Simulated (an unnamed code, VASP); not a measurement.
## Two plane-wave programs on Al2O3

```
Al O
1.0
     1.37516    0.79395    6.86895
    -1.37516    0.79395    6.86895
     0.00000   -1.58790    6.86895
Al O
2 3
Cartesian
  0.0000 0.0000 16.6310
  0.0000 0.0000 6.3209
  0.0000 0.0000 20.0263
  0.0000 0.0000 8.6111
  0.0000 0.0000 3.9873
```

Alike in both runs: task single point; functional LDA; k mesh 12 × 12 × 12; occupations gaussian, width 0.05 eV; no spin polarisation.

|  | VASP | unnamed code |
| --- | --- | --- |
| version | VASP 6.6.1 | unnamed code |
| potentials or method | VASP PAW LDA potentials, release 64 (Al, O), cutoff 600 eV | scalar-relativistic, plane waves, PAW |
| valence electrons in the cell | 24 | 24 |

```csv
,VASP,unnamed code,unnamed code less VASP
gap on the k mesh at the Fermi level (eV),2.93,2.89,-0.045
least direct gap on the mesh (eV),2.93,2.89,-0.045
pressure (GPa),19.3,17.8,-1.52
"traceless stress, the component that is largest in VASP (GPa)",-77.01,-75.36,+1.644
rms of the force components (eV/Å),0.362,0.370,+0.0078
```

LDA's correlation is that of Perdew and Zunger in VASP and of Perdew and Wang (1992) in the unnamed code. Atom by atom the forces differ by 0.012 eV/Å (rms over components).

Cost of the runs:

|  | VASP | unnamed code |
| --- | --- | --- |
| wall time | not given | 23 s |
| run on | 1 core | 1 thread |
| processor | AMD EPYC 7R43 (Zen 3) | Intel Xeon at 2.5 GHz (Skylake/Cascade Lake) |
| launch command | `mpirun -np 1 vasp_std > vasp.out` | `dft run input.yaml --threads 1 --pin off --max-ram 2560MiB --backend cpu --events-out ev --progress --plain --runs-dir out` |

Each time is that of a single run on a shared host, so it is rough. A run may also have computed things that aren't shown. The unnamed code was a development build. These times show the scale of the cost.
